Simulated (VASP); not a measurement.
Here is a VASP 6.6.1 calculation.

The input INCAR:

```
PREC = Accurate
ENCUT = 500
EDIFF = 1E-7
ISMEAR = 1
SIGMA = 0.05
LREAL = False
LASPH = True
NELM = 120
ALGO = Normal
ISIF = 8
LWAVE = False
LCHARG = False
GGA = PS
IBRION = 2
NSW = 50
EDIFFG = -0.02
GGA_COMPAT = False
NELMIN = 4
```

File KPOINTS:

```
regular mesh
0
Gamma
  18 18 18
```

POSCAR

```
Pd
1.0
    0.0000000000      1.9465000000      1.9465000000
    1.9465000000      0.0000000000      1.9465000000
    1.9465000000      1.9465000000      0.0000000000
Pd
1
Direct
    0.0000000000      0.0000000000      0.0000000000
```

Potentials or basis: VASP PAW PBE potentials, release 64 (Pd).

Run with:

```console
$ cat potpaw_PBE.64/Pd/POTCAR > POTCAR
$ mpirun -np 1 vasp_std > vasp.out
```

Problem. What does it give for the relaxed volume?

Solution. 14.52 Å³/atom.

Problem. What does it give for the band gap on the k mesh?

Solution. Zero (bands 5 and 6 overlap by 1.63 eV).

Final structure:
```
Pd
1.0
     0.00000    1.93625    1.93625
     1.93625    0.00000    1.93625
     1.93625    1.93625    0.00000
Pd
1
Direct
  0.00000 0.00000 0.00000
```

Caveat: the PAW data sets were made with another functional, which shifts forces and pressure a little.

The PBEsol cell relaxation behind this needed 45 s of wall time on one MPI rank of Intel Xeon 8481C. The host was shared with other jobs.
